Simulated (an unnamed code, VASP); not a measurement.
## One calculation of CaSe, two programs

Contents of INCAR:

```
PREC     = Accurate       # precision mode
ENCUT    = 520            # plane-wave cutoff, eV
EDIFF    = 1E-8           # SCF threshold, eV
ISMEAR   = -1             # smearing method
SIGMA    = 0.03           # smearing width, eV
LREAL    = False          # projectors in reciprocal space
LASPH    = True           # aspherical terms in the spheres
NELM     = 100            # most SCF steps
ALGO     = Normal         # electronic algorithm
ISIF     = 2              # what is computed and relaxed
LWAVE    = False          # write WAVECAR
LCHARG   = False          # write CHGCAR
GGA      = CA             # functional
LEFG     = True         
NBANDS   = 15             # bands
```

KPOINTS

```
Automatic mesh
0
Gamma
  9 9 9
```

The input POSCAR:

```
CaSe
1.0
    0.0000000000      3.0158198696      2.8811309620
    3.0158198696      0.0000000000      2.8811309620
    3.0158198696      3.0158198696      0.0000000000
Ca Se
1 1
Direct
    0.0000000000      0.0000000000      0.0000000000
    0.5000000000      0.5000000000      0.5000000000
```

Input for the unnamed code:

```yaml
crystal:
  lattice:
    - [0.0, 3.0158198696, 2.881130962]
    - [3.0158198696, 0.0, 2.881130962]
    - [3.0158198696, 3.0158198696, 0.0]
  atoms:
    - { symbol: Ca, position: [0.0, 0.0, 0.0] }
    - { symbol: Se, position: [0.5, 0.5, 0.5] }
kpoints:
  mp_grid: { grid: [9, 9, 9] }
scf:
  occupations: { method: fermi_dirac, width: 0.03 }
hamiltonian:
  xc: lda
  pseudopotentials: { kind: all_electron, datasets: crystal }
output:
  forces: true
  stress: true
  eigenvalues: true
  efg: { contact_densities: true }
```

Change from the starting cell: z stretched by -3 % at fixed volume, crystal datasets.

Alike in both runs: task electric field gradients; functional LDA; k mesh 9 × 9 × 9; occupations fermi-dirac, width 0.03 eV; no spin polarisation.

|  | VASP | unnamed code |
| --- | --- | --- |
| version | VASP 6.6.1 | unnamed code |
| potentials or method | VASP PAW LDA potentials, release 64 (Ca_sv, Se), cutoff 520 eV | all-electron PAW with datasets made for the crystal, scalar-relativistic |

|  | VASP | unnamed code | unnamed code less VASP |
| --- | --- | --- | --- |
| gap on the k mesh at the Fermi level (eV) | 1.90 | 1.92 | +0.017 |
| pressure (GPa) | -3.3 | -3.5 | -0.21 |
| traceless stress, the component that is largest in VASP (GPa) | 2.63 | 2.56 | -0.065 |
| size of Vzz on the site where it differs most (V/Å²) | 16.3 | 15.5 | -0.78 |

LDA's correlation is that of Perdew and Zunger in VASP and of Perdew and Wang (1992) in the unnamed code. The unnamed code ran all-electron here, and VASP with PAW potentials.

Cost of the runs:

- unnamed code: 7.3 s of wall time on 1 thread of an Arm Neoverse V1, started by `dft run input.yaml --threads 1 --pin off --max-ram 2048MiB --backend cpu --events-out ev --progress --plain --runs-dir out`.

Each run was timed once on a host shared with other jobs, which can slow it. A time includes anything else that the run computed. The unnamed code was a development build.
